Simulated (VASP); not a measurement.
Input of a VASP 6.6.1 run:

POSCAR

```
PtS2
1.0
    3.5431994758      0.0000000000      0.0000000000
   -1.7715997379      3.0685007567      0.0000000000
    0.0000000000      0.0000000000      5.0388000000
Pt S
1 2
Direct
    0.0000000000      0.0000000000      0.0000000000
    0.3333333333      0.6666666667      0.2448969172
    0.6666666667      0.3333333333      0.7551030828
```

Contents of INCAR.step1:

```
PREC = Accurate
ENCUT = 470
ISMEAR = -1
SIGMA = 0.02
LREAL = F
LASPH = T
NELM = 120
NBANDS = 22
GGA = PE
ALGO = Normal
EDIFF = 1E-5
LWAVE = T
LCHARG = F
GGA_COMPAT = F
```

Contents of INCAR.step2:

```
PREC = Accurate
ENCUT = 470
EDIFF = 1E-8
ISMEAR = -1
SIGMA = 0.02
LREAL = F
LASPH = T
NELM = 120
ALGO = Normal
ISIF = 2
LWAVE = F
LCHARG = F
METAGGA = R2SCAN
LMIXTAU = T
LEFG = T
NBANDS = 22
ISTART = 1
GGA_COMPAT = F
```

The input KPOINTS:

```
Automatic mesh
0
Gamma
  9 9 6
```

Potentials or basis: VASP PAW PBE potentials, release 64 (Pt_sv_GW, S).

The run is started by

```sh
$ cat potpaw_PBE.64/Pt_sv_GW/POTCAR potpaw_PBE.64/S/POTCAR > POTCAR
$ cp INCAR.step1 INCAR
$ mpirun -np 1 vasp_std > vasp.out
$ cp INCAR.step2 INCAR
$ mpirun -np 1 vasp_std > vasp.out
```

Problem. Predict the band gap on the k mesh.

Solution. 0.83 eV (least direct gap 1.17 eV).

Problem. Predict the largest force.

Solution. 0.163 eV/Å.

Problem. Predict the pressure.

Solution. 0.6 GPa.

Stress tensor (GPa, compression positive):
```
0.82 0.00 0.00
0.00 0.82 0.00
0.00 0.00 0.26
```

Caveat: without QUAD_EFG the Cq values of the log hold for a quadrupole moment of 1 mb, not for the nuclei; the PAW data sets were made with another functional, which shifts forces and pressure a little; spin-orbit coupling is left out, which moves the levels of the heavy elements. A k mesh can miss the band edges.

Run time: the VASP run behind this (3 atoms in its input) took 7.8 min of wall time on one MPI rank of AMD EPYC 7R43 (Zen 3). The host was shared with other jobs, which can slow a run.
